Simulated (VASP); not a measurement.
# InSe in VASP: single point with PBEsol+D3(BJ)

Aim: the single point of InSe with PBEsol+D3(BJ).

Everything below comes from runs of VASP 6.6.1. Logs are shortened: lines on timing, memory, paths and dates and some standing lists are left out, and cuts for length are marked.

### Step 1. The cell of the first run

The cell holds a slab with vacuum, 4 atoms: a = 3.950 Å, b = 3.950 Å, c = 28.158 Å, α = 90.00°, β = 90.00°, γ = 120.00°.

### Step 2. Single point, PBEsol+D3(BJ)

Input file INCAR:

```
PREC     = Accurate       # precision mode
ENCUT    = 400            # plane-wave cutoff, eV
EDIFF    = 1E-6           # SCF threshold, eV
ISMEAR   = 0              # smearing method
SIGMA    = 0.04           # smearing width, eV
LREAL    = False          # projectors in reciprocal space
LASPH    = True           # aspherical terms in the spheres
NELM     = 120            # most SCF steps
ALGO     = Normal         # electronic algorithm
ISIF     = 2              # what is computed and relaxed
LWAVE    = False          # write WAVECAR
LCHARG   = True           # write CHGCAR
LDIPOL   = True         
IDIPOL   = 3            
DIPOL    = 0.5 0.5 0.648
GGA      = PS             # functional
IVDW     = 12             # dispersion correction
LELF     = True           # ELF
LVHAR    = True         
LVACPOTAV= True         
NBANDS   = 27             # bands
GGA_COMPAT= False        
NELMDL   = -8
```

Input file KPOINTS:

```
regular mesh
0
Gamma
  15 15 1
```

Input file POSCAR:

```
InSe
1.0
    3.9499756541      0.0000000000      0.0000000000
   -1.9749878270      3.4207792608      0.0000000000
    0.0000000000      0.0000000000     28.1577791812
Se In
2 2
Direct
    0.6666666667      0.0000000000      0.5519232373
    0.6666666667      0.0000000000      0.7439542028
    0.3333333333      0.3333333333      0.5999545555
    0.3333333333      0.3333333333      0.6977521188
```

Potentials or basis: VASP PAW PBE potentials, release 64 (Se, In_d).

Launch:

```sh
$ cat potpaw_PBE.64/Se/POTCAR potpaw_PBE.64/In_d/POTCAR > POTCAR
$ mpirun -np 1 vasp_std > vasp.out
```

OUTCAR:

```text
PREC = Accurate
   ENCUT = 400
   EDIFF = 1E-6
   ISMEAR = 0
   LREAL = False
   LASPH = True
   NELM = 120
   ISIF = 2
   GGA = PS
   IVDW = 12
   NELMDL = -8
 IVDW          = 12

 ion  position               nearest neighbor table
   1  0.667  0.000  0.552-   3 2.65   3 2.65   3 2.65
   2  0.667  0.000  0.744-   4 2.63   4 2.63   4 2.63
   3  0.333  0.333  0.600-   1 2.65   1 2.65   1 2.65   4 2.75
   4  0.333  0.333  0.698-   2 2.63   2 2.63   2 2.63   3 2.75

  LATTYP: Found a hexagonal cell.
 ALAT       =     3.9499756541
 C/A-ratio  =     7.1285956287

  Lattice vectors:

 A1 = (   3.9499756541,   0.0000000000,   0.0000000000)
 A2 = (  -1.9749878270,   3.4207792608,   0.0000000000)
 A3 = (   0.0000000000,   0.0000000000,  28.1577791812)

Analysis of symmetry for initial positions (statically):
=====================================================================
 Subroutine PRICEL returns:
 Original cell was already a primitive cell.

 Routine SETGRP: Setting up the symmetry group for a
 hexagonal supercell.

 Subroutine GETGRP returns: Found  6 space group operations
 (whereof  1 operations were pure point group operations)
 out of a pool of 24 trial point group operations.

The static configuration has the point symmetry C_1 .
 The point group associated with its full space group is C_3v.

Analysis of symmetry for dynamics (positions and initial velocities):
=====================================================================
 Subroutine PRICEL returns:
 Original cell was already a primitive cell.

 Routine SETGRP: Setting up the symmetry group for a
 hexagonal supercell.

 Subroutine GETGRP returns: Found  6 space group operations
 (whereof  1 operations were pure point group operations)
 out of a pool of 24 trial point group operations.

The dynamic configuration has the point symmetry C_1 .
 The point group associated with its full space group is C_3v.

 Subroutine INISYM returns: Found  6 space group operations
 (whereof  1 operations are pure point group operations),
 and found     1 'primitive' translations

----------------------------------------------------------------------------------------

                                     Primitive cell

  volume of cell :     380.4678

  direct lattice vectors                    reciprocal lattice vectors
     3.949975654  0.000000000  0.000000000     0.253166117  0.146165526  0.000000000
    -1.974987827  3.420779261  0.000000000     0.000000000  0.292331052  0.000000000
     0.000000000  0.000000000 28.157779181     0.000000000  0.000000000  0.035514164

  length of vectors
     3.949975654  3.949975654 28.157779181     0.292331052  0.292331052  0.035514164

  position of ions in fractional coordinates (direct lattice)
     0.666666667  0.000000000  0.551923237
     0.666666667  0.000000000  0.743954203
     0.333333333  0.333333333  0.599954555
     0.333333333  0.333333333  0.697752119

  ion indices of the primitive-cell ions
   primitive index   ion index
                 1           1
                 2           2
                 3           3
                 4           4

----------------------------------------------------------------------------------------

 KPOINTS: regular mesh

Automatic generation of k-mesh.
 Grid dimensions read from file:
 generate k-points for:   15   15    1

 Generating k-lattice:

  Cartesian coordinates                     Fractional coordinates (reciprocal lattice)
     0.016877741  0.009744368  0.000000000     0.066666667 -0.000000000  0.000000000
     0.000000000  0.019488737  0.000000000     0.000000000  0.066666667  0.000000000
     0.000000000  0.000000000  0.035514164     0.000000000  0.000000000  1.000000000

  Length of vectors
     0.019488737  0.019488737  0.035514164

  Shift w.r.t. Gamma in fractional coordinates (k-lattice)
     0.000000000  0.000000000  0.000000000

 Subroutine IBZKPT returns following result:
 ===========================================

 Found     27 irreducible k-points:

 Following reciprocal coordinates:
            Coordinates               Weight
  0.000000  0.000000  0.000000      1.000000
  0.066667  0.000000  0.000000      6.000000
  0.133333  0.000000  0.000000      6.000000
  0.200000 -0.000000  0.000000      6.000000
  0.266667  0.000000  0.000000      6.000000
  0.333333  0.000000  0.000000      6.000000
[... 16 lines left out ...]
  0.333333  0.200000  0.000000     12.000000
  0.400000  0.200000  0.000000      6.000000
 [... further k-points ...]
   k-points           NKPTS =     27   k-points in BZ     NKDIM =     27   number of bands    NBANDS=     27
   number of dos      NEDOS =    301   number of ions     NIONS =      4
   total plane-waves  NPLWV = 150528
   dimension x,y,z NGX =    28 NGY =   28 NGZ =  192
   dimension x,y,z NGXF=    56 NGYF=   56 NGZF=  384
   ions per type =               2   2
   NGX,Y,Z   is equivalent  to a cutoff of  11.78, 11.78, 11.34 a.u.
   NGXF,Y,Z  is equivalent  to a cutoff of  23.57, 23.57, 22.67 a.u.
 SYSTEM =  unknown system
   PREC   = accura    normal or accurate (medium, high low for compatibility)
   ISTART =      0    job   : 0-new  1-cont  2-samecut
   ICHARG =      2    charge: 1-file 2-atom 10-const
   ISPIN  =      1    spin polarized calculation?
   LNONCOLLINEAR =      F non collinear calculations
   LSORBIT =      F    spin-orbit coupling
   LASPH  =      T    aspherical Exc in radial PAW
   ENCUT  =  400.0 eV  29.40 Ry    5.42 a.u.   6.44  6.44 45.92*2*pi/ulx,y,z
   NELM   =    120;   NELMIN=  2; NELMDL= -8     # of ELM steps
   EDIFF  = 0.1E-05   stopping-criterion for ELM
   LREAL  =      F    real-space projection
   EDIFFG = 0.1E-04   stopping-criterion for IOM
   NSW    =      0    number of steps for IOM
   IBRION =     -1    ionic relax: 0-MD 1-quasi-New 2-CG
   NFREE  =      0    steps in history (QN), initial steepest desc. (CG)
   ISIF   =      2    stress and relaxation
   ISYM   =      2    0-nonsym 1-usesym 2-fastsym
   POTIM  = 0.5000    time-step for ionic-motion
   TEBEG  =    0.0;   TEEND  =   0.0 temperature during run
   PSTRESS=    0.0 pullay stress
   NELECT =      38.0000    total number of electrons
   NUPDOWN=      -1.0000    fix difference up-down
   EMIN   =  10.00;   EMAX   =-10.00  energy-range for DOS
   EFERMI =   0.00;   METHOD = LEGACY
   ISMEAR =     0;   SIGMA  =   0.04  broadening in eV -4-tet -1-fermi 0-gaus
   EFERMI_NEDOS =   21; number of points for ismear=-14 and -15
   IALGO  =     38    algorithm
   IMIX   =      4    mixing-type and parameters
     AMIX     =   0.40;   BMIX     =  1.00
     AMIX_MAG =   1.60;   BMIX_MAG =  1.00
  volume/ion in A,a.u.               =      95.12       641.88
  Fermi-wavevector in a.u.,A,eV,Ry     =   0.759562  1.435365  7.849676  0.576935
  Thomas-Fermi vector in A             =   1.858385
   LORBIT       =      0    0 simple, 1 ext, 2 COOP (PROOUT), +10 PAW based schemes
   GGA     = PS    functional components
   LHFCALC =     F    Hartree Fock is set to
   AEXX    =    0.0000 exact exchange contribution
   IVDW    =    12    specifies the selected vdW correction
   LEPSILON=     F    determine dielectric tensor
   LRPA    =     F    only Hartree local field effects (RPA)
 non-spin polarized calculation
 Gauss-broadening in eV      SIGMA  =   0.04
  energy-cutoff  :      400.00
  volume of cell :      380.47
 maximum number of plane-waves:      6965
 NGX is ok and might be reduce to    28
   NGX = 13   NGY = 13   NGZ = 91

 number of electron      38.0000000 magnetization

 dipolmoment           0.000000      0.000000     -0.008531 electrons x Angstroem

 Free energy of the ion-electron system (eV)
  ---------------------------------------------------
  ext. energy  EPLUGINS =         0.00000000
  ---------------------------------------------------
  free energy    TOTEN  =       -15.54195695 eV

  energy without entropy =      -15.54195695  energy(sigma->0) =      -15.54195695

 E-fermi :  -3.0495     XC(G=0):  -3.1028

 val. band max:       -3.2942912996   @ k =   0.1333   0.0667   0.0000
 cond. band min:      -1.4099302806   @ k =   0.0000   0.0000   0.0000
 fundamental gap:      1.8843610190
 Fermi energy:        -3.0494658045

 k-point     1 :       0.0000    0.0000    0.0000
  band No.  band energies     occupation
      1     -17.1781      2.00000
      2     -16.9831      2.00000
      3     -16.9830      2.00000
      4     -16.8965      2.00000
      5     -16.8965      2.00000
      6     -16.8245      2.00000
[... 19 lines left out ...]
     26       2.9881      0.00000
     27       3.0892      0.00000

 k-point     2 :       0.0667    0.0000    0.0000
  band No.  band energies     occupation
      1     -17.1779      2.00000
      2     -17.0052      2.00000
      3     -16.9817      2.00000
      4     -16.9031      2.00000
      5     -16.8945      2.00000
      6     -16.8402      2.00000
[... 19 lines left out ...]
     26       3.0457      0.00000
     27       3.0782      0.00000

 k-point     3 :       0.1333    0.0000    0.0000
  band No.  band energies     occupation
      1     -17.1799      2.00000
      2     -17.0565      2.00000
      3     -16.9785      2.00000
      4     -16.9327      2.00000
      5     -16.8879      2.00000
      6     -16.8674      2.00000
[... 19 lines left out ...]
     26       2.8818      0.00000
     27       3.2057      0.00000

 k-point     4 :       0.2000   -0.0000    0.0000
  band No.  band energies     occupation
      1     -17.1957      2.00000
      2     -17.1039      2.00000
      3     -16.9879      2.00000
      4     -16.9756      2.00000
      5     -16.8829      2.00000
      6     -16.8765      2.00000
[... 19 lines left out ...]
     26       3.0331      0.00000
     27       3.4601      0.00000

 k-point     5 :       0.2667    0.0000    0.0000
  band No.  band energies     occupation
      1     -17.2372      2.00000
      2     -17.1214      2.00000
      3     -17.0467      2.00000
      4     -16.9743      2.00000
      5     -16.8928      2.00000
      6     -16.8614      2.00000
[... 19 lines left out ...]
     26       3.2947      0.00000
     27       3.8301      0.00000

 k-point     6 :       0.3333    0.0000    0.0000
  band No.  band energies     occupation
      1     -17.2839      2.00000
      2     -17.1232      2.00000
      3     -17.0955      2.00000
      4     -16.9744      2.00000
      5     -16.9004      2.00000
      6     -16.8454      2.00000
[... 444 lines left out ...]
      1     -17.2854      2.00000
      2     -17.1232      2.00000
      3     -17.0991      2.00000
      4     -16.9840      2.00000
      5     -16.8911      2.00000
      6     -16.8538      2.00000
[... 19 lines left out ...]
     26       3.9562      0.00000
     27       4.2201      0.00000

 k-point    22 :       0.2667    0.2000    0.0000
  band No.  band energies     occupation
      1     -17.3140      2.00000
      2     -17.1321      2.00000
      3     -17.1165      2.00000
      4     -16.9893      2.00000
      5     -16.8907      2.00000
      6     -16.8475      2.00000
[... 19 lines left out ...]
     26       4.3343      0.00000
     27       4.3963      0.00000

 k-point    23 :       0.3333    0.2000    0.0000
  band No.  band energies     occupation
      1     -17.3324      2.00000
      2     -17.1491      2.00000
      3     -17.1154      2.00000
      4     -16.9932      2.00000
      5     -16.8901      2.00000
      6     -16.8432      2.00000
[... 19 lines left out ...]
     26       4.5013      0.00000
     27       4.5900      0.00000

 k-point    24 :       0.4000    0.2000    0.0000
  band No.  band energies     occupation
      1     -17.3387      2.00000
      2     -17.1553      2.00000
      3     -17.1146      2.00000
      4     -16.9946      2.00000
      5     -16.8899      2.00000
      6     -16.8416      2.00000
[... 19 lines left out ...]
     26       4.5320      0.00000
     27       4.9754      0.00000

 [... further k-points ...]

------------------------ aborting loop because EDIFF is reached ----------------------------------------

 vacuum level on the upper side and lower side of the slab       (xc-potential included)        -0.163        -0.085

 Edisp (eV)   -0.83125

 E8    (eV) :    -0.5844

  FORCE on cell =-STRESS in cart. coord.  units (eV):
  Direction    XX          YY          ZZ          XY          YZ          ZX
  --------------------------------------------------------------------------------------
  -------------------------------------------------------------------------------------
  Total      -0.36630    -0.36630    -0.52486    -0.00000     0.00000     0.00000
  in kB      -1.54251    -1.54251    -2.21024    -0.00000     0.00000     0.00000
  external pressure =       -1.77 kB  Pullay stress =        0.00 kB

 VOLUME and BASIS-vectors are now :
 -----------------------------------------------------------------------------
  energy-cutoff  :      400.00
  volume of cell :      380.47
      direct lattice vectors                 reciprocal lattice vectors
     3.949975654  0.000000000  0.000000000     0.253166117  0.146165526  0.000000000
    -1.974987827  3.420779261  0.000000000     0.000000000  0.292331052  0.000000000
     0.000000000  0.000000000 28.157779181     0.000000000  0.000000000  0.035514164

 POSITION                                       TOTAL-FORCE (eV/Angst)
 -----------------------------------------------------------------------------------
      2.63332      0.00000     15.54093        -0.000000      0.000000      0.349927
      2.63332      0.00000     20.94810        -0.000000      0.000000      0.019815
      0.65833      1.14026     16.89339         0.000000     -0.000000     -0.339795
      0.65833      1.14026     19.64715         0.000000      0.000000     -0.029947
 -----------------------------------------------------------------------------------
    total drift:                                0.000086      0.000134      0.000576

  FREE ENERGIE OF THE ION-ELECTRON SYSTEM (eV)
  ---------------------------------------------------
  free  energy   TOTEN  =       -16.3732024864 eV

  energy  without entropy=      -16.3732024864  energy(sigma->0) =      -16.37320249

 vacuum level on the upper side and lower side of the slab         2.761         2.875
```

Run time: 6.6 min. Hardware: 1 thread of Intel Xeon (Emerald Rapids), shared host; peak memory 0.48 GiB.

Results:

```yaml
Free_energy: -16.3732 eV
Largest_force: 0.350 eV/Å
Band_gap_on_the_k_mesh: 1.88 eV (least direct gap 1.95 eV)
Dispersion_energy_per_atom: -0.208 eV
Ionisation_potential_of_the_upper_face: 6.06 eV
```

Forces on the atoms (eV/Å):
```
Se   0.000  0.000  0.350
Se   0.000  0.000  0.020
In   0.000  0.000 -0.340
In   0.000  0.000 -0.030
```

Levels at points of the mesh, in eV from the valence-band top:
```
           k point  band 15  band 16  band 17  band 18  band 19  band 20  band 21  band 22  band 23  band 24
(0.00, 0.00, 0.00)    -0.28    -0.28    -0.09    -0.07    -0.07     1.88     3.10     5.34     5.34     5.73
```

Caveat: the PAW data sets were made with another functional, which shifts forces and pressure a little; spin-orbit coupling is left out, which moves the levels of the heavy elements.
